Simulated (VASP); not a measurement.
The system is Fe.

```xyz
1
Lattice="-1.3498 1.3498 1.3498 1.3498 -1.3498 1.3498 1.3498 1.3498 -1.3498" Properties=species:S:1:pos:R:3 pbc="T T T"
Fe    0.0000    0.0000    0.0000
```

Base run:

```yaml
Program: VASP 6.6.1
Functional: LDA
Potentials_or_basis: VASP PAW LDA potentials, release 64 (Fe)
Cutoff: 600 eV
k_mesh: 16 × 16 × 16
Occupations: gaussian, width 0.2 eV
Spin: no spin polarisation
```

Its results: band gap on the k mesh zero (band 4 reaches 8.50 eV, above the bottom of band 5 at 6.21 eV); pressure -0.7 GPa.

**Question.** After a change of settings the same cell gave: band gap on the k mesh zero (band 4 reaches 8.79 eV, above the bottom of band 5 at 6.46 eV); pressure 35.8 GPa. Which change was it?
A. occupations from gaussian, width 0.2 eV to gaussian, width 0.1 eV
B. cutoff from 600 eV to 520 eV; k mesh from 16 × 16 × 16 to 24 × 24 × 24; occupations from gaussian, width 0.2 eV to fermi-dirac, width 0.1 eV
C. occupations from gaussian, width 0.2 eV to fermi-dirac, width 1 eV
D. cutoff from 600 eV to 520 eV; k mesh from 16 × 16 × 16 to 3 × 3 × 3; occupations from gaussian, width 0.2 eV to fermi-dirac, width 0.1 eV

**Answer.** C.

Caveats: the run has no spin polarisation.

Run times: 12 timed runs behind this (LDA single point) needed 1.2 to 36 s of wall time each (median 6.8 s), on one MPI rank of various AMD EPYC and Intel Xeon processors. Launch command: `mpirun -np 1 vasp_std > vasp.out`. The hosts were shared, so the times are rough.
